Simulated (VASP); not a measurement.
# TaGe2 in VASP: notebook, part 2 of 2

VASP 6.6.1.

## Step 3: Single point, PBE

Contents of INCAR:

```
SYSTEM = TaGe2
ALGO = Normal
DIPOL = 0.5 0.5 0.500
EDIFF = 1E-6
ENCUT = 410
GGA = PE
GGA_COMPAT = .False.
IDIPOL = 3
ISIF = 2
ISMEAR = 0
LASPH = .True.
LCHARG = .False.
LDIPOL = .True.
LREAL = .False.
LWAVE = .False.
NBANDS = 26
NELM = 120
NELMDL = -8
PREC = Accurate
SIGMA = 0.1
```

Contents of KPOINTS:

```
k-points
0
Gamma
  6 6 1
  0 0 0
```

Contents of POSCAR:

```
TaGe2
1.0
    4.0173288300      0.0000000000      0.0000000000
   -2.0086644200      3.4791089600      0.0000000000
    0.0000000000      0.0000000000     18.0000000000
Ta Ge
1 2
Direct
    0.0000000000      0.0000000000      0.5000000000
    0.6666666700      0.3333333300      0.5950709700
    0.3333333300      0.6666666700      0.4049290300
```

Potentials or basis: VASP PAW PBE potentials, release 64 (Ta_pv, Ge_d).

Command:

```bash
cat potpaw_PBE.64/Ta_pv/POTCAR potpaw_PBE.64/Ge_d/POTCAR > POTCAR
mpirun -np 1 vasp_std > vasp.out
```

OUTCAR:

```text
SYSTEM = TaGe2
   EDIFF = 1E-6
   ENCUT = 410
   GGA = PE
   ISIF = 2
   ISMEAR = 0
   LASPH = .True.
   LREAL = .False.
   NELM = 120
   NELMDL = -8
   PREC = Accurate

 ion  position               nearest neighbor table
   1  0.000  0.000  0.500-   2 2.88   3 2.88   2 2.88   3 2.88   2 2.88   3 2.88
   2  0.667  0.333  0.595-   1 2.88   1 2.88   1 2.88
   3  0.333  0.667  0.405-   1 2.88   1 2.88   1 2.88

  LATTYP: Found a hexagonal cell.
 ALAT       =     4.0173288300
 C/A-ratio  =     4.4805891580

  Lattice vectors:

 A1 = (   4.0173288300,   0.0000000000,   0.0000000000)
 A2 = (  -2.0086644200,   3.4791089600,   0.0000000000)
 A3 = (   0.0000000000,   0.0000000000,  18.0000000000)

Analysis of symmetry for initial positions (statically):
=====================================================================
 Subroutine PRICEL returns:
 Original cell was already a primitive cell.

 Routine SETGRP: Setting up the symmetry group for a
 hexagonal supercell.

 Subroutine GETGRP returns: Found 12 space group operations
 (whereof 12 operations were pure point group operations)
 out of a pool of 24 trial point group operations.

The static configuration has the point symmetry D_3d.

Analysis of symmetry for dynamics (positions and initial velocities):
=====================================================================
 Subroutine PRICEL returns:
 Original cell was already a primitive cell.

 Routine SETGRP: Setting up the symmetry group for a
 hexagonal supercell.

 Subroutine GETGRP returns: Found 12 space group operations
 (whereof 12 operations were pure point group operations)
 out of a pool of 24 trial point group operations.

The dynamic configuration has the point symmetry D_3d.

 Subroutine INISYM returns: Found 12 space group operations
 (whereof 12 operations are pure point group operations),
 and found     1 'primitive' translations

[... 102 lines left out ...]
   LORBIT       =      0    0 simple, 1 ext, 2 COOP (PROOUT), +10 PAW based schemes
   GGA     = PE    functional components
   LHFCALC =     F    Hartree Fock is set to
   AEXX    =    0.0000 exact exchange contribution
   IVDW    =     0    specifies the selected vdW correction
   LEPSILON=     F    determine dielectric tensor
   LRPA    =     F    only Hartree local field effects (RPA)
 non-spin polarized calculation
 Gauss-broadening in eV      SIGMA  =   0.10
  energy-cutoff  :      410.00
  volume of cell :      251.58
 maximum number of plane-waves:      4799
 NGX is ok and might be reduce to    28
   NGX = 13   NGY = 13   NGZ = 59

 dipolmoment           0.000000      0.000000      0.000000 electrons x Angstroem

 number of electron      39.0000015 magnetization

 dipolmoment           0.000000      0.000000     -0.000000 electrons x Angstroem

 Free energy of the ion-electron system (eV)
  ---------------------------------------------------
  ext. energy  EPLUGINS =         0.00000000
  ---------------------------------------------------
  free energy    TOTEN  =       -17.63960027 eV

  energy without entropy =      -17.63009506  energy(sigma->0) =      -17.63484767

 E-fermi :  -2.1849     XC(G=0):  -3.8877

 val. band max:       -2.1851394245   @ k =   0.1667   0.0000   0.0000
 cond. band min:      -1.8197836568   @ k =   0.3333   0.1667   0.0000
 fundamental gap:      0.3653557677
 Fermi energy:        -2.1849070052

 k-point     1 :       0.0000    0.0000    0.0000
  band No.  band energies     occupation
      1     -37.0633      2.00000
      2     -37.0633      2.00000
      3     -36.9974      2.00000
      4     -26.1811      2.00000
      5     -26.1800      2.00000
      6     -26.1756      2.00000
[... 192 lines left out ...]
     25       2.0175      0.00000
     26       2.0175      0.00000

------------------------ aborting loop because EDIFF is reached ----------------------------------------

 vacuum level on the upper side and lower side of the slab       (xc-potential included)        -0.129        -0.129

  FORCE on cell =-STRESS in cart. coord.  units (eV):
  Direction    XX          YY          ZZ          XY          YZ          ZX
  --------------------------------------------------------------------------------------
  -------------------------------------------------------------------------------------
  Total       -8.1675322     -8.1675328     -6.7900017      0.0000000      0.0000000      0.0000000
  in kB      -52.0143912    -52.0143953    -43.2416791      0.0000001      0.0000000      0.0000000
  external PRESSURE =     -49.0901552 kB  Pullay stress =       0.0000000 kB

 VOLUME and BASIS-vectors are now :
 -----------------------------------------------------------------------------
  energy-cutoff  :      410.00
  volume of cell :      251.58
      direct lattice vectors                 reciprocal lattice vectors
     4.017328830  0.000000000  0.000000000     0.248921620  0.143714959  0.000000000
    -2.008664420  3.479108960  0.000000000     0.000000000  0.287429917  0.000000000
     0.000000000  0.000000000 18.000000000     0.000000000  0.000000000  0.055555556

 POSITION                                       TOTAL-FORCE (eV/Angst)
 -----------------------------------------------------------------------------------
      0.00000      0.00000      9.00000        -0.000000      0.000000     -0.000000
      2.00866      1.15970     10.71128        -0.000000      0.000000     -1.944126
     -0.00000      2.31941      7.28872         0.000000     -0.000000      1.944126
 -----------------------------------------------------------------------------------
    total drift:                                0.000000      0.000000      0.000000

  FREE ENERGIE OF THE ION-ELECTRON SYSTEM (eV)
  ---------------------------------------------------
  free  energy   TOTEN  =       -17.6396002734 eV

  energy  without entropy=      -17.6300950625  energy(sigma->0) =      -17.63484767

 vacuum level on the upper side and lower side of the slab         2.319         2.319
```

OSZICAR:

```text
N       E                     dE             d eps       ncg     rms          rms(c)
DAV:   1     0.256357672118E+03    0.25636E+03   -0.18804E+04   452   0.169E+03
DAV:   2     0.133686838789E+02   -0.24299E+03   -0.24004E+03   406   0.396E+02
DAV:   3    -0.174715133838E+02   -0.30840E+02   -0.30571E+02   570   0.132E+02
[... 16 lines left out ...]
DAV:  20    -0.176394974136E+02   -0.81938E-04   -0.32278E-06   332   0.504E-03    0.201E-03
DAV:  21    -0.176395816095E+02   -0.84196E-04   -0.99984E-06   338   0.634E-03    0.124E-03
DAV:  22    -0.176395950116E+02   -0.13402E-04   -0.11792E-06   342   0.332E-03    0.329E-04
DAV:  23    -0.176395995050E+02   -0.44934E-05   -0.29959E-07   294   0.161E-03    0.214E-04
DAV:  24    -0.176396002734E+02   -0.76843E-06   -0.50049E-08   270   0.741E-04
   1 F= -.17639600E+02 E0= -.17634848E+02  d E =-.950521E-02
```

stdout:

```text
POSCAR found type information on POSCAR TaGe
 POSCAR found :  2 types and       3 ions
 scaLAPACK will be used
 LDA part: xc-table for (Slater+PW92), standard interpolation
 POSCAR, INCAR and KPOINTS ok, starting setup
 FFT: planning ... GRIDC
 FFT: planning ... GRID_SOFT
 FFT: planning ... GRID
 WAVECAR not read
 entering main loop
```

Run time: 34 s. Hardware: 1 thread of Intel Xeon 6975P-C (Granite Rapids), shared host; peak memory 0.3 GiB.

Results:

```yaml
Free_energy: -17.6396 eV
Largest_force: 1.944 eV/Å
```

Forces on the atoms (eV/Å):
```
Ta   0.000  0.000  0.000
Ge   0.000  0.000 -1.944
Ge   0.000  0.000  1.944
```

Caveat: spin-orbit coupling is left out, which moves the levels of the heavy elements.

## Step 4: Single point, PBE

This run uses another cell than the first one, of 107.78 Å³/atom, 1.285 times its volume.

Contents of INCAR:

```
SYSTEM = TaGe2
PREC     = Accurate       ! precision mode
ENCUT    = 410            ! plane-wave cutoff, eV
EDIFF    = 1E-6           ! SCF threshold, eV
ISMEAR   = 0              ! smearing method
SIGMA    = 0.1            ! smearing width, eV
LREAL    = .False.        ! projectors in reciprocal space
LASPH    = .True.         ! aspherical terms in the spheres
NELM     = 120            ! most SCF steps
ALGO     = Normal         ! electronic algorithm
ISIF     = 2              ! what is computed and relaxed
LWAVE    = .False.        ! write WAVECAR
LCHARG   = .True.         ! write CHGCAR
LDIPOL   = .True.       
IDIPOL   = 3            
DIPOL    = 0.5 0.5 0.294
GGA      = PE             ! functional
LELF     = .True.         ! ELF
LVHAR    = .True.       
LVACPOTAV= .True.       
NBANDS   = 26             ! bands
GGA_COMPAT= .False.      
NELMDL   = -8
```

Contents of KPOINTS:

```
Automatic mesh
0
Gamma
  6 6 1
  0 0 0
```

Contents of POSCAR:

```
TaGe2
1.0
    3.4905484422      0.0000000025      0.0000000000
   -1.7452742233      3.0229036228      0.0000000000
    0.0000000000      0.0000000000     30.6451098400
Ta Ge
1 2
Direct
    0.0000000000      0.0000000000      0.2936847036
    0.6666666667      0.3333333333      0.3480914474
    0.3333333333      0.6666666667      0.2392779597
```

Command:

```bash
cat potpaw_PBE.64/Ta_pv/POTCAR potpaw_PBE.64/Ge_d/POTCAR > POTCAR
mpirun -np 1 vasp_std > vasp.out
```

Run time: 53 s. Hardware: 1 thread of Intel Xeon 6975P-C (Granite Rapids), shared host; peak memory 0.35 GiB.

Results (log left out):

```yaml
Free_energy: -19.0069 eV
Largest_force: 0.016 eV/Å
```

Forces on the atoms (eV/Å):
```
Ta   0.000  0.000  0.000
Ge   0.000  0.000  0.016
Ge   0.000  0.000 -0.016
```

Levels at points of the mesh, in eV from the Fermi level:
```csv
k point,band 15,band 16,band 17,band 18,band 19,band 20,band 21,band 22,band 23,band 24
"(0.00, 0.00, 0.00)",-8.44,-3.83,-0.80,-0.80,0.24,1.28,1.38,1.38,4.19,4.26
"(0.50, 0.00, 0.00)",-7.02,-4.35,-2.30,-1.73,-0.75,0.36,0.71,2.20,3.29,3.87
```

Caveat: spin-orbit coupling is left out, which moves the levels of the heavy elements.

## Step 5: Single point, PBE

This run uses another cell than the first one, of 74.83 Å³/atom, 0.892 times its volume.

Contents of INCAR:

```
ALGO = Normal
DIPOL = 0.5 0.5 0.294
EDIFF = 1E-6
ENCUT = 410
GGA = PE
GGA_COMPAT = F
IDIPOL = 3
ISIF = 2
ISMEAR = 0
LASPH = T
LCHARG = F
LDIPOL = T
LREAL = F
LWAVE = F
NBANDS = 26
NELM = 120
NELMDL = -8
PREC = Accurate
SIGMA = 0.1
```

Contents of KPOINTS:

```
k-points
0
Gamma
  18 18 1
```

Contents of POSCAR:

```
TaGe2
1.0
    2.9083927123      0.0000000021      0.0000000000
   -1.4541963580      2.5187419720      0.0000000000
    0.0000000000      0.0000000000     30.6451098400
Ta Ge
1 2
Direct
    0.0000000000      0.0000000000      0.2936847036
    0.6666666667      0.3333333333      0.3704761423
    0.3333333333      0.6666666667      0.2168932649
```

Command:

```bash
cat potpaw_PBE.64/Ta_pv/POTCAR potpaw_PBE.64/Ge_d/POTCAR > POTCAR
mpirun -np 1 vasp_std > vasp.out
```

Wall time 2.4 min (1 thread of Intel Xeon 6975P-C (Granite Rapids), shared host); peak memory 0.34 GiB.

Results (log left out):

- Free energy: -20.2413 eV
- Largest force: 0.010 eV/Å

Forces on the atoms (eV/Å):
```
Ta   0.000  0.000  0.000
Ge   0.000  0.000  0.010
Ge   0.000  0.000 -0.010
```

Levels at points of the mesh, in eV from the Fermi level:
```
           k point  band 17  band 18  band 19  band 20  band 21  band 22
(0.00, 0.00, 0.00)    -2.45    -1.97     0.80     0.80     3.66     3.66
(0.50, 0.00, 0.00)    -3.98    -2.98    -1.16     0.69     1.80     2.08
```

Caveat: spin-orbit coupling is left out, which moves the levels of the heavy elements.

## Step 6: The runs side by side

```csv
cell,k mesh,gap on the mesh (eV),largest force (eV/Å)
"a = 4.017, b = 4.017, c = 18.000 Å, angles 90.0, 90.0, 120.0°, 3 atoms",6 × 6 × 1,none,1.94
"a = 3.491, b = 3.491, c = 30.645 Å, angles 90.0, 90.0, 120.0°, 3 atoms",6 × 6 × 1,none,0.02
"a = 2.908, b = 2.908, c = 30.645 Å, angles 90.0, 90.0, 120.0°, 3 atoms",18 × 18 × 1,none,0.01
```

Alike in all rows: task single point; level PBE; potentials or basis VASP PAW PBE potentials, release 64 (Ta_pv, Ge_d); no spin polarisation; cutoff (eV) 410; smearing gaussian 0.1 eV.

Caveats: spin-orbit coupling is left out, which moves the levels of the heavy elements.

Total energies depend on the potentials used, so only differences within one code and one set of settings carry meaning.
